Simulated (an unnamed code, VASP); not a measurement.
## FeAs: VASP beside the unnamed code

INCAR

```
SYSTEM = FeAs
  PREC = Accurate
  ENCUT = 600
  EDIFF = 1E-6
  ISMEAR = -1
  SIGMA = 0.098
  LREAL = .False.
  LASPH = .True.
  NELM = 200
  ALGO = Normal
  ISIF = 2
  LWAVE = .False.
  LCHARG = .False.
  ISPIN = 2
  MAGMOM = 0.05 0
  LORBIT = 11
  LMAXMIX = 4
  LDAU = .True.
  LDAUTYPE = 2
  LDAUL = 2 -1
  LDAUU = 5.15 0
  LDAUJ = 0 0
  LDAUPRINT = 1
  NBANDS = 18
  GGA_COMPAT = .False.
```

KPOINTS

```
Automatic mesh
0
Gamma
  8 8 8
  0 0 0
```

The input POSCAR:

```
FeAs
1.0
    0.0000000000      2.6017990700      2.6017990700
    2.6017990700      0.0000000000      2.6017990700
    2.6017990700      2.6017990700      0.0000000000
Fe As
1 1
Direct
    0.0000000000      0.0000000000      0.0000000000
    0.5000000000      0.5000000000      0.5000000000
```

Input for the unnamed code:

```yaml
crystal:
  lattice:
    - [0.0, 2.60179907, 2.60179907]
    - [2.60179907, 0.0, 2.60179907]
    - [2.60179907, 2.60179907, 0.0]
  atoms:
    - { symbol: Fe, position: [0.0, 0.0, 0.0], spin: 0.05 }
    - { symbol: As, position: [0.5, 0.5, 0.5] }
kpoints:
  mp_grid: { grid: [8, 8, 8], shift: [0, 0, 0] }
magnetization:
  spin_polarized: true
scf:
  occupations: { method: fermi_dirac, width: 0.098 }
  lower_state_search: "off"
  max_iter: 200
hamiltonian:
  pseudopotentials: { kind: paw }
  xc: lda
  hubbard:
    projectors: all-electron-ortho-atomic
    sites: [{ species: Fe, l: d, u_eff: 5.15 }]
basis:
  ecutwfc: 420
  fft_grid_basis: typed
output:
  forces: true
  stress: true
  eigenvalues: true
  bader: true
  populations: true
  elf: true
  write_potential: true
  volumetric_format: npy
  dos:
    e_range: [-12, 8]
    de: 0.05
    projected: { site_lists: { As: [As], Fe: [Fe] } }
checkpoint:
  read: saved_state
```

Alike in both runs: task single point; functional LDA; k mesh 8 × 8 × 8; occupations fermi-dirac, width 0.098 eV; collinear spin; Hubbard terms Fe d U = 5.15 eV.

|  | VASP | unnamed code |
| --- | --- | --- |
| version | VASP 6.6.1 | unnamed code |
| potentials or method | VASP PAW LDA potentials, release 64 (Fe, As) | PAW plane waves |
| plane-wave cutoff (eV) | 600 | 420 |
| valence electrons in the cell | 13 | 31 |

|  | VASP | unnamed code | unnamed code less VASP |
| --- | --- | --- | --- |
| pressure (GPa) | -18.9 | -17.9 | +1.00 |
| net moment per atom (μB) | 0.12 | 0.00 | -0.120 |
| size of the moment on the site where the two differ most (μB) | 0.64 | 0.00 | -0.636 |

The net moments are unlike, so the other rows may belong to different states. LDA's correlation is that of Perdew and Zunger in VASP and of Perdew and Wang (1992) in the unnamed code. Site moments also hang on the region over which each program counts them. The programs project onto different local orbitals, so the same U acts differently, and such runs can settle in different states. VASP's potentials hold 13 valence electrons a cell and the unnamed code's 31, so a difference there can come from the potentials and not from the codes. The unnamed code's warnings: filled band counts differ across k points, seeded moment not kept, stability check not made.
